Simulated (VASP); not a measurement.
# GdSi3 in VASP: a series of runs

GdSi3 is run at these levels: PBE+U; tasks: single point.

Everything below comes from runs of VASP 6.6.1. Logs are shortened: lines on timing, memory, paths and dates and some standing lists are left out, and cuts for length are marked.

## Step 1: The cell of the first run

The structure is cubic, space group Pm-3m (No. 221). Conventional cell: a = 4.165 Å, b = 4.165 Å, c = 4.165 Å, α = 90.00°, β = 90.00°, γ = 90.00°. Gd (site symmetry m-3m) has 12 Si at 2.94 Å within 3.9 Å. Si (site symmetry 4/mmm) has 4 Gd at 2.94 Å and 8 Si at 2.94 Å within 3.9 Å. Si (site symmetry 4/mmm) has 8 Si at 2.94 Å and 4 Gd at 2.94 Å within 3.9 Å.

## Step 2: Single point, PBE+U, collinear spin, antiferromagnetic start

INCAR

```
SYSTEM = GdSi3
PREC     = Accurate       ! precision mode
ENCUT    = 520            ! plane-wave cutoff, eV
EDIFF    = 1E-6           ! SCF threshold, eV
ISMEAR   = 0              ! smearing method
SIGMA    = 0.05           ! smearing width, eV
LREAL    = .False.        ! projectors in reciprocal space
LASPH    = .True.         ! aspherical terms in the spheres
NELM     = 150            ! most SCF steps
ALGO     = Normal         ! electronic algorithm
ISIF     = 2              ! what is computed and relaxed
LWAVE    = .False.        ! write WAVECAR
LCHARG   = .False.        ! write CHGCAR
ISPIN    = 2              ! spin polarisation
MAGMOM   = 7 -7 0 0 0 0 0 0 ! initial moments
LORBIT   = 11             ! projections on sites
LMAXMIX  = 6              ! l up to which the mixer works
LDAU     = .True.         ! DFT+U
LDAUTYPE = 2            
LDAUL    = 3 -1           ! shell
LDAUU    = 6 0            ! U, eV
LDAUJ    = 0 0          
LDAUPRINT= 1            
GGA      = PE             ! functional
NBANDS   = 44             ! bands
KPAR     = 2
```

KPOINTS

```
Automatic mesh
0
Gamma
  8 8 4
  0 0 0
```

POSCAR

```
GdSi3
1.0
    4.1647486593      0.0000000000      0.0000000000
    0.0000000000      4.1647486593      4.1647486593
    0.0000000000      0.0000000000      8.3294973186
Gd Si
2 6
Direct
    0.0000000000      0.0000000000      0.0000000000
    0.0000000000      0.0000000000      0.5000000000
    0.0000000000      0.5000000000      0.0000000000
    0.5000000000      0.5000000000      0.7500000000
    0.5000000000      0.0000000000      0.2500000000
    0.0000000000      0.5000000000      0.5000000000
    0.5000000000      0.5000000000      0.2500000000
    0.5000000000      0.0000000000      0.7500000000
```

Potentials or basis: VASP PAW PBE potentials, release 64 (Gd, Si).

Command:

```console
> cat potpaw_PBE.64/Gd/POTCAR potpaw_PBE.64/Si/POTCAR > POTCAR
> mpirun -np 2 vasp_std > vasp.out
```

OUTCAR:

```text
SYSTEM = GdSi3
   PREC = Accurate
   ENCUT = 520
   EDIFF = 1E-6
   ISMEAR = 0
   LREAL = .False.
   LASPH = .True.
   NELM = 150
   ISIF = 2
   ISPIN = 2
   LORBIT = 11
   GGA = PE

 ion  position               nearest neighbor table
   1  0.000  0.000  0.000-   3 2.94   4 2.94   5 2.94   8 2.94   6 2.94   3 2.94   6 2.94   7 2.94
                             4 2.94   5 2.94   8 2.94   7 2.94
   2  0.000  0.000  0.500-   5 2.94   6 2.94   7 2.94   8 2.94   3 2.94   3 2.94   4 2.94   6 2.94
                             5 2.94   7 2.94   8 2.94   4 2.94
   3  0.000  0.500  0.000-   1 2.94   4 2.94   7 2.94   8 2.94   2 2.94   1 2.94   2 2.94   5 2.94
                             4 2.94   7 2.94   8 2.94   5 2.94
   4  0.500  0.500  0.750-   2 2.94   3 2.94   6 2.94   8 2.94   5 2.94   1 2.94   5 2.94   8 2.94
                             2 2.94   3 2.94   6 2.94   1 2.94
   5  0.500  0.000  0.250-   1 2.94   2 2.94   3 2.94   7 2.94   4 2.94   4 2.94   6 2.94   7 2.94
                             1 2.94   2 2.94   3 2.94   6 2.94
   6  0.000  0.500  0.500-   2 2.94   4 2.94   5 2.94   7 2.94   1 2.94   1 2.94   2 2.94   8 2.94
                             4 2.94   5 2.94   7 2.94   8 2.94
   7  0.500  0.500  0.250-   1 2.94   3 2.94   5 2.94   6 2.94   8 2.94   2 2.94   5 2.94   8 2.94
                             1 2.94   3 2.94   6 2.94   2 2.94
   8  0.500  0.000  0.750-   1 2.94   2 2.94   4 2.94   6 2.94   7 2.94   3 2.94   4 2.94   7 2.94
                             1 2.94   2 2.94   6 2.94   3 2.94

  LATTYP: Found a simple tetragonal cell.
 ALAT       =     5.8898440379
 C/A-ratio  =     0.7071067812

  Lattice vectors:

 A1 = (   0.0000000000,   4.1647486593,  -4.1647486593)
 A2 = (   0.0000000000,   4.1647486593,   4.1647486593)
 A3 = (   4.1647486593,   0.0000000000,   0.0000000000)

Analysis of symmetry for initial positions (statically):
=====================================================================
 Subroutine PRICEL returns following result:

  LATTYP: Found a simple cubic cell.
 ALAT       =     4.1647486593
[... 12 lines left out ...]
 Subroutine GETGRP returns: Found 16 space group operations
 (whereof 16 operations were pure point group operations)
 out of a pool of 16 trial point group operations.

The static configuration has the point symmetry D_4h.

Analysis of symmetry for dynamics (positions and initial velocities):
=====================================================================
 Subroutine PRICEL returns following result:

  LATTYP: Found a simple cubic cell.
 ALAT       =     4.1647486593
[... 12 lines left out ...]
 Subroutine GETGRP returns: Found 16 space group operations
 (whereof 16 operations were pure point group operations)
 out of a pool of 16 trial point group operations.

The dynamic configuration has the point symmetry D_4h.

Analysis of structural, dynamic, and magnetic symmetry:
=====================================================================
 Subroutine PRICEL returns following result:

[... 227 lines left out ...]
 -0.0000  0.0000 -0.0000  0.9897  0.0000  0.0001 -0.0000
 -0.0000 -0.0000 -0.0000  0.0000  0.9896 -0.0000 -0.0003
 -0.0000 -0.0000 -0.0000  0.0001 -0.0000  0.9895 -0.0000
 -0.0000  0.0000  0.0000 -0.0000 -0.0003 -0.0000  0.9898

 occupancies and eigenvectors

  o =  0.0043  v = -0.0000 -0.0000 -0.0000 -0.0000  0.6124 -0.0000 -0.7906  0.0000  0.0000  0.0000  0.0000  0.0000  0.0000  0.0000      0.0000  0.0000  0.0000  0.0000  0.0000  0.0000  0.0000  0.0000  0.0000  0.0000  0.0000  0.0000  0.0000  0.0000
  o =  0.0046  v =  0.0000 -0.0000  0.0000 -0.9994 -0.0000 -0.0336  0.0000  0.0000  0.0000  0.0000  0.0000  0.0000  0.0000  0.0000      0.0000  0.0000  0.0000  0.0000  0.0000  0.0000  0.0000  0.0000  0.0000  0.0000  0.0000  0.0000  0.0000  0.0000
  o =  0.0046  v =  0.7696 -0.0000  0.6386  0.0000  0.0000  0.0000 -0.0000  0.0000  0.0000  0.0000  0.0000  0.0000  0.0000  0.0000      0.0000  0.0000  0.0000  0.0000  0.0000  0.0000  0.0000  0.0000  0.0000  0.0000  0.0000  0.0000  0.0000  0.0000
  o =  0.0058  v =  0.0000  1.0000  0.0000 -0.0000  0.0000 -0.0000 -0.0000  0.0000  0.0000  0.0000  0.0000  0.0000  0.0000  0.0000      0.0000  0.0000  0.0000  0.0000  0.0000  0.0000  0.0000  0.0000  0.0000  0.0000  0.0000  0.0000  0.0000  0.0000
  o =  0.0084  v =  0.0000 -0.0000 -0.0000  0.0000  0.7906 -0.0000  0.6124  0.0000  0.0000  0.0000  0.0000  0.0000  0.0000  0.0000      0.0000  0.0000  0.0000  0.0000  0.0000  0.0000  0.0000  0.0000  0.0000  0.0000  0.0000  0.0000  0.0000  0.0000
  o =  0.0084  v = -0.0000 -0.0000  0.0000  0.0336 -0.0000 -0.9994 -0.0000  0.0000  0.0000  0.0000  0.0000  0.0000  0.0000  0.0000      0.0000  0.0000  0.0000  0.0000  0.0000  0.0000  0.0000  0.0000  0.0000  0.0000  0.0000  0.0000  0.0000  0.0000
  o =  0.0084  v =  0.6386 -0.0000 -0.7696  0.0000 -0.0000 -0.0000  0.0000  0.0000  0.0000  0.0000  0.0000  0.0000  0.0000  0.0000      0.0000  0.0000  0.0000  0.0000  0.0000  0.0000  0.0000  0.0000  0.0000  0.0000  0.0000  0.0000  0.0000  0.0000
  o =  0.9894  v =  0.0000  0.0000  0.0000  0.0000  0.0000  0.0000  0.0000 -0.8191 -0.0000  0.5736  0.0000  0.0000 -0.0000  0.0000      0.0000  0.0000  0.0000  0.0000  0.0000  0.0000  0.0000  0.0000  0.0000  0.0000  0.0000  0.0000  0.0000  0.0000
  o =  0.9894  v =  0.0000  0.0000  0.0000  0.0000  0.0000  0.0000  0.0000  0.0000  0.0000 -0.0000  0.2963  0.0000 -0.9551  0.0000      0.0000  0.0000  0.0000  0.0000  0.0000  0.0000  0.0000  0.0000  0.0000  0.0000  0.0000  0.0000  0.0000  0.0000
  o =  0.9894  v =  0.0000  0.0000  0.0000  0.0000  0.0000  0.0000  0.0000  0.0000  0.0000 -0.0000 -0.0000  0.7906  0.0000  0.6124      0.0000  0.0000  0.0000  0.0000  0.0000  0.0000  0.0000  0.0000  0.0000  0.0000  0.0000  0.0000  0.0000  0.0000
  o =  0.9898  v =  0.0000  0.0000  0.0000  0.0000  0.0000  0.0000  0.0000  0.5736 -0.0000  0.8191  0.0000 -0.0000  0.0000 -0.0000      0.0000  0.0000  0.0000  0.0000  0.0000  0.0000  0.0000  0.0000  0.0000  0.0000  0.0000  0.0000  0.0000  0.0000
  o =  0.9898  v =  0.0000  0.0000  0.0000  0.0000  0.0000  0.0000  0.0000  0.0000 -0.0000  0.0000 -0.9551 -0.0000 -0.2963  0.0000      0.0000  0.0000  0.0000  0.0000  0.0000  0.0000  0.0000  0.0000  0.0000  0.0000  0.0000  0.0000  0.0000  0.0000
  o =  0.9900  v =  0.0000  0.0000  0.0000  0.0000  0.0000  0.0000  0.0000 -0.0000  0.0000 -0.0000 -0.0000  0.6124 -0.0000 -0.7906      0.0000  0.0000  0.0000  0.0000  0.0000  0.0000  0.0000  0.0000  0.0000  0.0000  0.0000  0.0000  0.0000  0.0000
  o =  0.9901  v =  0.0000  0.0000  0.0000  0.0000  0.0000  0.0000  0.0000  0.0000  1.0000  0.0000 -0.0000 -0.0000 -0.0000  0.0000      0.0000  0.0000  0.0000  0.0000  0.0000  0.0000  0.0000  0.0000  0.0000  0.0000  0.0000  0.0000  0.0000  0.0000

 number of electron      60.0000005 magnetization      -0.0000000

 Free energy of the ion-electron system (eV)
  ---------------------------------------------------
  ext. energy  EPLUGINS =         0.00000000
  ---------------------------------------------------
  free energy    TOTEN  =       -56.72360387 eV

  energy without entropy =      -56.71543280  energy(sigma->0) =      -56.71951833

 E-fermi :   7.3851     XC(G=0): -11.0098

 val. band max:        7.3806401438   @ k =   0.1250   0.1250   0.0000
 cond. band min:       7.3922493569   @ k =   0.3750   0.1250   0.0000
 fundamental gap:      0.0116092131
 Fermi energy:         7.3851030923

 spin component 1

 k-point     1 :       0.0000    0.0000    0.0000
  band No.  band energies     occupation
      1     -37.4751      1.00000
      2     -34.3189      1.00000
      3     -15.0004      1.00000
      4     -15.0004      1.00000
      5     -14.9160      1.00000
      6     -12.8342      1.00000
[... 2153 lines left out ...]
     41      11.1913      0.00000
     42      11.2704      0.00000

 [... further k-points ...]

 [bands above 42 left out]

------------------------ aborting loop because EDIFF is reached ----------------------------------------

  FORCE on cell =-STRESS in cart. coord.  units (eV):
  Direction    XX          YY          ZZ          XY          YZ          ZX
  --------------------------------------------------------------------------------------
  -------------------------------------------------------------------------------------
  Total        0.1075426      0.0982519      0.0982519      0.0000000      0.0000000      0.0000000
  in kB        1.1926001      1.0895696      1.0895696      0.0000000      0.0000000      0.0000000
  external PRESSURE =       1.1239131 kB  Pullay stress =       0.0000000 kB

 VOLUME and BASIS-vectors are now :
 -----------------------------------------------------------------------------
  energy-cutoff  :      520.00
  volume of cell :      144.48
      direct lattice vectors                 reciprocal lattice vectors
     4.164748659  0.000000000  0.000000000     0.240110528  0.000000000  0.000000000
     0.000000000  4.164748659  4.164748659     0.000000000  0.240110528  0.000000000
     0.000000000  0.000000000  8.329497319     0.000000000 -0.120055264  0.120055264

 POSITION                                       TOTAL-FORCE (eV/Angst)
 -----------------------------------------------------------------------------------
      0.00000      0.00000      0.00000        -0.000000      0.000000     -0.000000
      0.00000      0.00000      4.16475        -0.000000     -0.000000      0.000000
      0.00000      2.08237      2.08237         0.000000      0.000000     -0.000000
      2.08237      2.08237      8.32950         0.000000      0.000000     -0.000000
      2.08237      0.00000      2.08237         0.000000      0.000000      0.000000
      0.00000      2.08237      6.24712         0.000000      0.000000     -0.000000
      2.08237      2.08237      4.16475         0.000000      0.000000     -0.000000
      2.08237      0.00000      6.24712         0.000000      0.000000     -0.000000
 -----------------------------------------------------------------------------------
    total drift:                                0.000000      0.000000      0.000000

  FREE ENERGIE OF THE ION-ELECTRON SYSTEM (eV)
  ---------------------------------------------------
  free  energy   TOTEN  =       -56.7236038653 eV

  energy  without entropy=      -56.7154327955  energy(sigma->0) =      -56.71951833

 total charge

# of ion       s       p       d       f       tot
--------------------------------------------------
    1        2.032   5.613   0.701   6.965  15.311
    2        2.032   5.613   0.701   6.965  15.311
    3        0.829   0.743   0.000   0.000   1.573
    4        0.830   0.744   0.000   0.000   1.573
    5        0.830   0.744   0.000   0.000   1.573
    6        0.829   0.743   0.000   0.000   1.573
    7        0.830   0.744   0.000   0.000   1.573
    8        0.830   0.744   0.000   0.000   1.573
--------------------------------------------------
tot          9.040  15.688   1.401  13.931  40.060

 magnetization (x)

# of ion       s       p       d       f       tot
--------------------------------------------------
    1       -0.005  -0.082   0.089   6.878   6.881
    2        0.005   0.082  -0.089  -6.878  -6.881
    3        0.000   0.000   0.000   0.000   0.000
    4        0.000   0.000   0.000   0.000   0.000
    5        0.000   0.000   0.000   0.000   0.000
    6        0.000   0.000   0.000   0.000   0.000
    7        0.000   0.000   0.000   0.000   0.000
    8        0.000   0.000   0.000   0.000   0.000
--------------------------------------------------
tot          0.000   0.000  -0.000   0.000  -0.000
```

It took 5.4 min on 2 MPI ranks of Intel Xeon 6975P-C (Granite Rapids), shared host; peak memory 0.66 GiB.

What came out:

```
Free energy                                           : -56.7236 eV
Pressure                                              : 0.1 GPa
Band gap on the k mesh                                : zero (filled and empty bands overlap)
Net moment                                            : 0.00 μB per cell
Site moments                                          : Gd +6.88, -6.88; Si +0.00 μB
Valence electrons inside the program's atomic spheres : Gd 15.31; Si 1.57
```

Levels at points of the mesh, in eV from the Fermi level:
Spin up:
```csv
k point,band 28,band 29,band 30,band 31,band 32,band 33
"(0.00, 0.00, 0.00)",-0.67,-0.66,0.86,0.86,1.35,1.36
"(0.50, 0.00, 0.00)",-2.85,-0.31,-0.31,0.47,1.01,1.73
"(0.00, 0.50, 0.00)",-0.39,-0.33,-0.33,-0.24,0.49,0.49
"(0.50, 0.50, 0.00)",-0.74,-0.66,-0.66,-0.58,0.79,0.88
"(0.00, 0.00, 0.50)",-1.31,-1.00,-0.24,0.07,0.75,1.03
"(0.50, 0.00, 0.50)",-1.74,-1.59,0.91,1.21,1.75,1.94
```
Spin down:
| k point | band 26 | band 27 | band 28 | band 29 | band 30 | band 31 | band 32 | band 33 | band 34 | band 35 |
| --- | --- | --- | --- | --- | --- | --- | --- | --- | --- | --- |
| (0.00, 0.00, 0.00) | -2.12 | -2.12 | -0.67 | -0.66 | 0.86 | 0.86 | 1.35 | 1.36 | 1.36 | 1.46 |
| (0.50, 0.00, 0.00) | -3.43 | -3.43 | -2.85 | -0.31 | -0.31 | 0.47 | 1.01 | 1.73 | 1.97 | 3.25 |
| (0.00, 0.50, 0.00) | -2.91 | -2.80 | -0.39 | -0.33 | -0.33 | -0.24 | 0.49 | 0.49 | 1.00 | 1.08 |
| (0.50, 0.50, 0.00) | -2.11 | -1.99 | -0.74 | -0.66 | -0.66 | -0.58 | 0.79 | 0.88 | 0.88 | 0.98 |
| (0.00, 0.00, 0.50) | -2.52 | -2.32 | -1.31 | -1.00 | -0.24 | 0.07 | 0.75 | 1.03 | 1.85 | 1.97 |
| (0.50, 0.00, 0.50) | -3.38 | -3.32 | -1.74 | -1.59 | 0.91 | 1.21 | 1.75 | 1.94 | 2.23 | 2.46 |

Eigenvalues of the final occupation matrices:
| site | spin | trace | eigenvalues |
| --- | --- | --- | --- |
| site 1 f | 1 | 6.93 | 0.99 0.99 0.99 0.99 0.99 0.99 0.99 |
| site 1 f | 2 | 0.04 | 0.00 0.00 0.00 0.01 0.01 0.01 0.01 |
| site 2 f | 1 | 0.04 | 0.00 0.00 0.00 0.01 0.01 0.01 0.01 |
| site 2 f | 2 | 6.93 | 0.99 0.99 0.99 0.99 0.99 0.99 0.99 |

Caveat: the antiferromagnetic order is the one typed at the start, and another may lie lower; spin-orbit coupling is left out, which moves the levels of the heavy elements.

## Step 3: Single point, PBE+U, collinear spin, antiferromagnetic start

INCAR

```
SYSTEM = GdSi3
PREC = Accurate
ENCUT = 520
EDIFF = 1E-6
ISMEAR = 0
SIGMA = 0.05
LREAL = .FALSE.
LASPH = .TRUE.
NELM = 150
ALGO = Normal
ISIF = 2
LWAVE = .FALSE.
LCHARG = .FALSE.
ISPIN = 2
MAGMOM = 7.75 -7.75 0 0 0 0 0 0
LORBIT = 11
LMAXMIX = 6
LDAU = .TRUE.
LDAUTYPE = 2
LDAUL = 3 -1
LDAUU = 6 0
LDAUJ = 0 0
LDAUPRINT = 1
GGA = PE
NBANDS = 44
KPAR = 2
```

KPOINTS

```
Automatic mesh
0
G
  8 8 4
  0 0 0
```

POSCAR

```
GdSi3
1.0
    4.1687555642      0.0000000000      0.0000000000
    0.0000000000      4.1687555642      0.0000000000
    0.0000000000      0.0000000000      8.3134927997
Gd Si
2 6
Direct
    0.0000000000      0.0000000000      0.0000000000
    0.0000000000      0.0000000000      0.5000000000
    0.0000000000      0.5000000000      0.2499998424
    0.5000000000      0.5000000000      0.0000000000
    0.5000000000      0.0000000000      0.2499998424
    0.0000000000      0.5000000000      0.7500001576
    0.5000000000      0.5000000000      0.5000000000
    0.5000000000      0.0000000000      0.7500001576
```

Potentials or basis: VASP PAW PBE potentials, release 64 (Gd, Si).

Command:

```console
> cat potpaw_PBE.64/Gd/POTCAR potpaw_PBE.64/Si/POTCAR > POTCAR
> mpirun -np 2 vasp_std > vasp.out
```

Run time: 3.6 min. Hardware: 2 MPI ranks of Intel Xeon 6975P-C (Granite Rapids), shared host; peak memory 0.57 GiB.

The run converged. Its results:

| Property | Result |
| --- | --- |
| Free energy | -56.7314 eV |
| Pressure | 0.0 GPa |
| Band gap on the k mesh | zero (filled and empty bands overlap) |
| Net moment | 0.00 μB per cell |
| Site moments | Gd +6.89, -6.89; Si +0.00, -0.02, +0.02 (each value once) μB |
| Valence electrons inside the program's atomic spheres | Gd 15.31; Si 1.57 |

Levels at points of the mesh, in eV from the Fermi level:
Spin up:
| k point | band 28 | band 29 | band 30 | band 31 | band 32 | band 33 |
| --- | --- | --- | --- | --- | --- | --- |
| (0.00, 0.00, 0.00) | -0.34 | -0.34 | 0.47 | 1.02 | 1.22 | 1.34 |
| (0.50, 0.00, 0.00) | -0.69 | -0.68 | -0.33 | -0.33 | 0.46 | 0.87 |
| (0.50, 0.50, 0.00) | -2.11 | -0.66 | -0.64 | 0.88 | 0.88 | 1.68 |
| (0.00, 0.00, 0.50) | -1.03 | -0.70 | -0.20 | -0.20 | 0.08 | 0.08 |
| (0.50, 0.00, 0.50) | -1.37 | -1.32 | -0.75 | -0.37 | 0.85 | 0.96 |
| (0.50, 0.50, 0.50) | -2.95 | -2.95 | 2.44 | 2.44 | 2.45 | 2.88 |
Spin down:
| k point | band 27 | band 28 | band 29 | band 30 | band 31 | band 32 | band 33 | band 34 |
| --- | --- | --- | --- | --- | --- | --- | --- | --- |
| (0.00, 0.00, 0.00) | -2.87 | -0.34 | -0.34 | 0.47 | 1.02 | 1.22 | 1.34 | 1.34 |
| (0.50, 0.00, 0.00) | -2.12 | -0.69 | -0.68 | -0.33 | -0.33 | 0.46 | 0.87 | 0.91 |
| (0.50, 0.50, 0.00) | -2.11 | -2.11 | -0.66 | -0.64 | 0.88 | 0.88 | 1.68 | 2.70 |
| (0.00, 0.00, 0.50) | -1.78 | -1.03 | -0.70 | -0.20 | -0.20 | 0.08 | 0.08 | 1.32 |
| (0.50, 0.00, 0.50) | -1.39 | -1.37 | -1.32 | -0.75 | -0.37 | 0.85 | 0.96 | 1.10 |
| (0.50, 0.50, 0.50) | -3.00 | -2.95 | -2.95 | 2.44 | 2.44 | 2.45 | 2.88 | 3.02 |

Eigenvalues of the final occupation matrices:
```tsv
site	spin	trace	eigenvalues
site 1 f	1	6.93	0.99 0.99 0.99 0.99 0.99 0.99 0.99
site 1 f	2	0.05	0.00 0.00 0.00 0.01 0.01 0.01 0.01
site 2 f	1	0.05	0.00 0.00 0.00 0.01 0.01 0.01 0.01
site 2 f	2	6.93	0.99 0.99 0.99 0.99 0.99 0.99 0.99
```

Caveat: the antiferromagnetic order is the one typed at the start, and another may lie lower; spin-orbit coupling is left out, which moves the levels of the heavy elements. The state reached can hang on the start; a lower one may exist.

[end of part 1 of 2]
